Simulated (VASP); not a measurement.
# W2O (Fd-3m) in VASP: single point with PBE

Aim: the single point of W2O with PBE.

All numbers are computed with VASP 6.6.1; they aren't measurements. Logs are shortened: lines on timing, memory, paths and dates and some standing lists are left out, and cuts for length are marked.

**1. The cell of the first run**

It takes space group Fd-3m (No. 227, cubic). The conventional cell has a = 7.352 Å, b = 7.352 Å, c = 7.352 Å, α = 90.00°, β = 90.00°, γ = 90.00°. Within 3.4 Å of W (site symmetry -3m) lie 6 W at 2.60 Å and 6 O at 3.05 Å. Within 4.0 Å of O (site symmetry -43m) lie 12 W at 3.05 Å and 4 O at 3.18 Å.

The cell was generated, and may not be a known phase.

**2. Single point, PBE**

INCAR

```
ALGO = Normal
EDIFF = 1E-6
ENCUT = 600
GGA = PE
GGA_COMPAT = F
ISIF = 2
ISMEAR = 0
LASPH = T
LCHARG = F
LREAL = F
LWAVE = F
NBANDS = 43
NELM = 120
PREC = Accurate
SIGMA = 0.2
```

KPOINTS

```
k-points
0
Gamma
  4 4 4
```

POSCAR

```
W2O
1.0
    0.0000000000      3.6757502135      3.6757502135
    3.6757502135      0.0000000000      3.6757502135
    3.6757502135      3.6757502135      0.0000000000
W O
4 2
Direct
    0.1250000000      0.1250000000      0.6250000000
    0.1250000000      0.6250000000      0.1250000000
    0.1250000000      0.1250000000      0.1250000000
    0.6250000000      0.1250000000      0.1250000000
    0.5000000000      0.5000000000      0.5000000000
    0.7500000000      0.7500000000      0.7500000000
```

Potentials or basis: VASP PAW PBE potentials, release 64 (W_sv, O).

Launch:

```console
$ cat potpaw_PBE.64/W_sv/POTCAR potpaw_PBE.64/O/POTCAR > POTCAR
$ mpirun -np 1 vasp_std > vasp.out
```

OUTCAR:

```text
EDIFF = 1E-6
   ENCUT = 600
   GGA = PE
   ISIF = 2
   ISMEAR = 0
   LASPH = T
   LREAL = F
   NELM = 120
   PREC = Accurate

 ion  position               nearest neighbor table
   1  0.125  0.125  0.625-   3 2.60   2 2.60   3 2.60   4 2.60   2 2.60   4 2.60
   2  0.125  0.625  0.125-   3 2.60   1 2.60   1 2.60   3 2.60   4 2.60   4 2.60
   3  0.125  0.125  0.125-   1 2.60   2 2.60   4 2.60   1 2.60   2 2.60   4 2.60
   4  0.625  0.125  0.125-   3 2.60   1 2.60   2 2.60   1 2.60   2 2.60   3 2.60
   5  0.500  0.500  0.500-
   6  0.750  0.750  0.750-

  LATTYP: Found a face centered cubic cell.
 ALAT       =     7.3515004270

  Lattice vectors:

 A1 = (   0.0000000000,   3.6757502135,   3.6757502135)
 A2 = (   3.6757502135,   0.0000000000,   3.6757502135)
 A3 = (   3.6757502135,   3.6757502135,   0.0000000000)

Analysis of symmetry for initial positions (statically):
=====================================================================
 Subroutine PRICEL returns:
 Original cell was already a primitive cell.

 Routine SETGRP: Setting up the symmetry group for a
 face centered cubic supercell.

 Subroutine GETGRP returns: Found 48 space group operations
 (whereof 24 operations were pure point group operations)
 out of a pool of 48 trial point group operations.

The static configuration has the point symmetry T_d .
 The point group associated with its full space group is O_h .

Analysis of symmetry for dynamics (positions and initial velocities):
=====================================================================
 Subroutine PRICEL returns:
 Original cell was already a primitive cell.

 Routine SETGRP: Setting up the symmetry group for a
 face centered cubic supercell.

 Subroutine GETGRP returns: Found 48 space group operations
 (whereof 24 operations were pure point group operations)
 out of a pool of 48 trial point group operations.

The dynamic configuration has the point symmetry T_d .
 The point group associated with its full space group is O_h .

 Subroutine INISYM returns: Found 48 space group operations
 (whereof 24 operations are pure point group operations),
 and found     1 'primitive' translations

----------------------------------------------------------------------------------------

                                     Primitive cell

  volume of cell :      99.3271

  direct lattice vectors                    reciprocal lattice vectors
     0.000000000  3.675750214  3.675750214    -0.136026653  0.136026653  0.136026653
     3.675750214  0.000000000  3.675750214     0.136026653 -0.136026653  0.136026653
     3.675750214  3.675750214  0.000000000     0.136026653  0.136026653 -0.136026653

  length of vectors
     5.198295804  5.198295804  5.198295804     0.235605075  0.235605075  0.235605075

  position of ions in fractional coordinates (direct lattice)
     0.125000000  0.125000000  0.625000000
     0.125000000  0.625000000  0.125000000
     0.125000000  0.125000000  0.125000000
     0.625000000  0.125000000  0.125000000
     0.500000000  0.500000000  0.500000000
     0.750000000  0.750000000  0.750000000

  ion indices of the primitive-cell ions
   primitive index   ion index
                 1           1
                 2           2
                 3           3
                 4           4
                 5           5
                 6           6

----------------------------------------------------------------------------------------

 KPOINTS: k-points

Automatic generation of k-mesh.
 Grid dimensions read from file:
 generate k-points for:    4    4    4

 Generating k-lattice:

  Cartesian coordinates                     Fractional coordinates (reciprocal lattice)
    -0.034006663  0.034006663  0.034006663     0.250000000  0.000000000  0.000000000
     0.034006663 -0.034006663  0.034006663     0.000000000  0.250000000  0.000000000
     0.034006663  0.034006663 -0.034006663     0.000000000  0.000000000  0.250000000

  Length of vectors
     0.058901269  0.058901269  0.058901269

  Shift w.r.t. Gamma in fractional coordinates (k-lattice)
     0.000000000  0.000000000  0.000000000

 Subroutine IBZKPT returns following result:
 ===========================================

 Found      8 irreducible k-points:

 Following reciprocal coordinates:
            Coordinates               Weight
  0.000000  0.000000  0.000000      1.000000
  0.250000  0.000000  0.000000      8.000000
  0.500000  0.000000  0.000000      4.000000
  0.250000  0.250000  0.000000      6.000000
  0.500000  0.250000  0.000000     24.000000
 -0.250000  0.250000  0.000000     12.000000
  0.500000  0.500000  0.000000      3.000000
 -0.250000  0.500000  0.250000      6.000000
   k-points           NKPTS =      8   k-points in BZ     NKDIM =      8   number of bands    NBANDS=     43
   number of dos      NEDOS =    301   number of ions     NIONS =      6
   total plane-waves  NPLWV =  74088
   dimension x,y,z NGX =    42 NGY =   42 NGZ =   42
   dimension x,y,z NGXF=    84 NGYF=   84 NGZF=   84
   ions per type =               4   2
   NGX,Y,Z   is equivalent  to a cutoff of  13.43, 13.43, 13.43 a.u.
   NGXF,Y,Z  is equivalent  to a cutoff of  26.86, 26.86, 26.86 a.u.
 SYSTEM =  unknown system
   PREC   = accura    normal or accurate (medium, high low for compatibility)
   ISTART =      0    job   : 0-new  1-cont  2-samecut
   ICHARG =      2    charge: 1-file 2-atom 10-const
   ISPIN  =      1    spin polarized calculation?
   LNONCOLLINEAR =      F non collinear calculations
   LSORBIT =      F    spin-orbit coupling
   LASPH  =      T    aspherical Exc in radial PAW
   ENCUT  =  600.0 eV  44.10 Ry    6.64 a.u.  10.38 10.38 10.38*2*pi/ulx,y,z
   NELM   =    120;   NELMIN=  2; NELMDL= -5     # of ELM steps
   EDIFF  = 0.1E-05   stopping-criterion for ELM
   LREAL  =      F    real-space projection
   EDIFFG = 0.1E-04   stopping-criterion for IOM
   NSW    =      0    number of steps for IOM
   IBRION =     -1    ionic relax: 0-MD 1-quasi-New 2-CG
   NFREE  =      0    steps in history (QN), initial steepest desc. (CG)
   ISIF   =      2    stress and relaxation
   ISYM   =      2    0-nonsym 1-usesym 2-fastsym
   POTIM  = 0.5000    time-step for ionic-motion
   TEBEG  =    0.0;   TEEND  =   0.0 temperature during run
   PSTRESS=    0.0 pullay stress
   NELECT =      68.0000    total number of electrons
   NUPDOWN=      -1.0000    fix difference up-down
   EMIN   =  10.00;   EMAX   =-10.00  energy-range for DOS
   EFERMI =   0.00;   METHOD = LEGACY
   ISMEAR =     0;   SIGMA  =   0.20  broadening in eV -4-tet -1-fermi 0-gaus
   EFERMI_NEDOS =   21; number of points for ismear=-14 and -15
   IALGO  =     38    algorithm
   IMIX   =      4    mixing-type and parameters
     AMIX     =   0.40;   BMIX     =  1.00
     AMIX_MAG =   1.60;   BMIX_MAG =  1.00
  volume/ion in A,a.u.               =      16.55       111.72
  Fermi-wavevector in a.u.,A,eV,Ry     =   1.442852  2.726595 28.324910  2.081822
  Thomas-Fermi vector in A             =   2.561326
   LORBIT       =      0    0 simple, 1 ext, 2 COOP (PROOUT), +10 PAW based schemes
   GGA     = PE    functional components
   LHFCALC =     F    Hartree Fock is set to
   AEXX    =    0.0000 exact exchange contribution
   IVDW    =     0    specifies the selected vdW correction
   LEPSILON=     F    determine dielectric tensor
   LRPA    =     F    only Hartree local field effects (RPA)
 non-spin polarized calculation
 Gauss-broadening in eV      SIGMA  =   0.20
  energy-cutoff  :      600.00
  volume of cell :       99.33
 maximum number of plane-waves:      3329
 NGX is ok and might be reduce to    42

 number of electron      68.0000005 magnetization

 Free energy of the ion-electron system (eV)
  ---------------------------------------------------
  ext. energy  EPLUGINS =         0.00000000
  ---------------------------------------------------
  free energy    TOTEN  =       -51.26428208 eV

  energy without entropy =      -51.13037011  energy(sigma->0) =      -51.19732610

 E-fermi :   6.7553     XC(G=0): -11.7782

 val. band max:        6.7211880185   @ k =   0.5000   0.5000   0.0000
 cond. band min:       6.8051907641   @ k =  -0.2500   0.5000   0.2500
 fundamental gap:      0.0840027456
 Fermi energy:         6.7553085938

 k-point     1 :       0.0000    0.0000    0.0000
  band No.  band energies     occupation
      1     -67.4129      2.00000
      2     -67.1887      2.00000
      3     -67.1887      2.00000
      4     -67.1887      2.00000
      5     -32.9171      2.00000
      6     -32.0920      2.00000
[... 35 lines left out ...]
     42       9.7634      0.00000
     43      10.8580      0.00000

 k-point     2 :       0.2500    0.0000    0.0000
  band No.  band energies     occupation
      1     -67.3897      2.00000
      2     -67.2125      2.00000
      3     -67.1887      2.00000
      4     -67.1887      2.00000
      5     -32.7433      2.00000
      6     -32.0215      2.00000
[... 35 lines left out ...]
     42       9.5277      0.00000
     43       9.5277      0.00000

 k-point     3 :       0.5000    0.0000    0.0000
  band No.  band energies     occupation
      1     -67.3575      2.00000
      2     -67.2454      2.00000
      3     -67.1887      2.00000
      4     -67.1887      2.00000
      5     -32.5605      2.00000
      6     -31.9726      2.00000
[... 35 lines left out ...]
     42       9.4453      0.00000
     43       9.4453      0.00000

 k-point     4 :       0.2500    0.2500    0.0000
  band No.  band energies     occupation
      1     -67.3805      2.00000
      2     -67.2220      2.00000
      3     -67.1887      2.00000
      4     -67.1887      2.00000
      5     -32.6639      2.00000
      6     -32.0953      2.00000
[... 35 lines left out ...]
     42       9.3512      0.00000
     43       9.6564      0.00000

 k-point     5 :       0.5000    0.2500    0.0000
  band No.  band energies     occupation
      1     -67.3412      2.00000
      2     -67.2619      2.00000
      3     -67.1887      2.00000
      4     -67.1887      2.00000
      5     -32.4078      2.00000
      6     -32.0175      2.00000
[... 35 lines left out ...]
     42       9.0639      0.00000
     43       9.3740      0.00000

 k-point     6 :      -0.2500    0.2500    0.0000
  band No.  band energies     occupation
      1     -67.3575      2.00000
      2     -67.2454      2.00000
      3     -67.1887      2.00000
      4     -67.1887      2.00000
      5     -32.5127      2.00000
      6     -31.9856      2.00000
[... 35 lines left out ...]
     42       9.0829      0.00000
     43       9.2445      0.00000

 k-point     7 :       0.5000    0.5000    0.0000
  band No.  band energies     occupation
      1     -67.3016      2.00000
      2     -67.3016      2.00000
      3     -67.1887      2.00000
      4     -67.1887      2.00000
      5     -32.1980      2.00000
      6     -32.1980      2.00000
[... 35 lines left out ...]
     42       8.0832      0.00000
     43       9.6325      0.00000

 k-point     8 :      -0.2500    0.5000    0.2500
  band No.  band energies     occupation
      1     -67.3016      2.00000
      2     -67.3016      2.00000
      3     -67.1887      2.00000
      4     -67.1887      2.00000
      5     -32.1360      2.00000
      6     -32.1360      2.00000
[... 35 lines left out ...]
     42       8.8862      0.00000
     43       9.0315      0.00000

------------------------ aborting loop because EDIFF is reached ----------------------------------------

  FORCE on cell =-STRESS in cart. coord.  units (eV):
  Direction    XX          YY          ZZ          XY          YZ          ZX
  --------------------------------------------------------------------------------------
  -------------------------------------------------------------------------------------
  Total        0.4044409      0.4044409      0.4044409      0.0000000      0.0000000      0.0000000
  in kB        6.5237552      6.5237552      6.5237552      0.0000000      0.0000000      0.0000000
  external PRESSURE =       6.5237552 kB  Pullay stress =       0.0000000 kB

 VOLUME and BASIS-vectors are now :
 -----------------------------------------------------------------------------
  energy-cutoff  :      600.00
  volume of cell :       99.33
      direct lattice vectors                 reciprocal lattice vectors
     0.000000000  3.675750214  3.675750214    -0.136026653  0.136026653  0.136026653
     3.675750214  0.000000000  3.675750214     0.136026653 -0.136026653  0.136026653
     3.675750214  3.675750214  0.000000000     0.136026653  0.136026653 -0.136026653

 POSITION                                       TOTAL-FORCE (eV/Angst)
 -----------------------------------------------------------------------------------
      2.75681      2.75681      0.91894        -0.000000      0.000000      0.000000
      2.75681      0.91894      2.75681        -0.000000      0.000000      0.000000
      0.91894      0.91894      0.91894        -0.000000      0.000000      0.000000
      0.91894      2.75681      2.75681        -0.000000      0.000000      0.000000
      3.67575      3.67575      3.67575        -0.000000     -0.000000     -0.000000
      5.51363      5.51363      5.51363         0.000000      0.000000      0.000000
 -----------------------------------------------------------------------------------
    total drift:                                0.000000      0.000000      0.000000

  FREE ENERGIE OF THE ION-ELECTRON SYSTEM (eV)
  ---------------------------------------------------
  free  energy   TOTEN  =       -51.2642820834 eV

  energy  without entropy=      -51.1303701118  energy(sigma->0) =      -51.19732610
```

It took 52 s on 1 thread of Intel Xeon 8481C, shared host; peak memory 0.26 GiB.

Results:

| Item | Value |
| --- | --- |
| Free energy | -51.2643 eV |
| Pressure | 0.7 GPa |
| Band gap on the k mesh | zero (bands 34 and 35 overlap by 0.35 eV) |

Levels at points of the mesh, in eV from the Fermi level:
```
           k point  band 31  band 32  band 33  band 34  band 35  band 36  band 37  band 38
(0.00, 0.00, 0.00)    -2.50     0.05     0.05     0.05     2.55     2.55     2.55     2.76
(0.50, 0.00, 0.00)    -0.66    -0.66    -0.57    -0.57    -0.29     0.23     0.23     0.71
(0.50, 0.50, 0.00)    -1.02    -1.02    -0.15    -0.15    -0.03    -0.03     0.28     0.28
```

Caveat: the k points lie up to 0.37 Å⁻¹ apart; spin-orbit coupling is left out, which moves the levels of the heavy elements.

The gap in the log of VASP goes by the Fermi energy; the results here count the filled bands.